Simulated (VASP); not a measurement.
Write the native input for VASP 6.6.1 that does the following.

```
Task                   : single point
Functional             : PBE
Dispersion             : D3(BJ)
Potentials or basis    : VASP PAW PBE potentials, release 64 (Pt, S)
Cutoff                 : 400 eV
k mesh                 : 12 × 12 × 1
Occupations            : gaussian, width 0.1 eV
Spin                   : no spin polarisation
Dipole correction      : yes
Further INCAR settings : ALGO = Normal; EDIFF = 1e-06; NBANDS = 31; NELMDL = -8
```

The structure of PtS2 lies in POSCAR:

```
PtS2
1.0
    3.4282869062      0.0000000000      0.0000000000
   -1.7141434531      2.9689835522      0.0000000000
    0.0000000000      0.0000000000     23.1700237591
Pt S
2 4
Direct
    0.0000000000      0.0000000000      0.2553949017
    1.0000000000      1.0000000000      0.5046398718
    0.3333333333      0.6666666667      0.3165733430
    0.3333333333      0.6666666667      0.1942164603
    0.6666666667      0.3333333333      0.5658183132
    0.6666666667      0.3333333333      0.4434614304
```

This cell differs from its parent crystal: layers slid over each other.

The input as run:

INCAR

```
  PREC = Accurate
  ENCUT = 400
  EDIFF = 1E-6
  ISMEAR = 0
  SIGMA = 0.1
  LREAL = False
  LASPH = True
  NELM = 120
  ALGO = Normal
  ISIF = 2
  LWAVE = False
  LCHARG = False
  LDIPOL = True
  IDIPOL = 3
  DIPOL = 0.5 0.5 0.380
  GGA = PE
  IVDW = 12
  NBANDS = 31
  GGA_COMPAT = False
  NELMDL = -8
```

KPOINTS

```
regular mesh
0
Gamma
  12 12 1
```

Potentials or basis: VASP PAW PBE potentials, release 64 (Pt, S).

Command:

```bash
$ cat potpaw_PBE.64/Pt/POTCAR potpaw_PBE.64/S/POTCAR > POTCAR
$ mpirun -np 1 vasp_std > vasp.out
```

Results of the run:

- Largest force: 0.554 eV/Å
- Band gap on the k mesh: zero (bands 22 and 23 overlap by 0.70 eV)
- Dispersion energy per atom: -0.336 eV

Caveat: the cell differs from its parent crystal (layers slid over each other); spin-orbit coupling is left out, which moves the levels of the heavy elements.

Wall time 120 s on 1 thread of Intel Xeon 8481C, with other jobs on the host, peak memory 0.33 GiB.
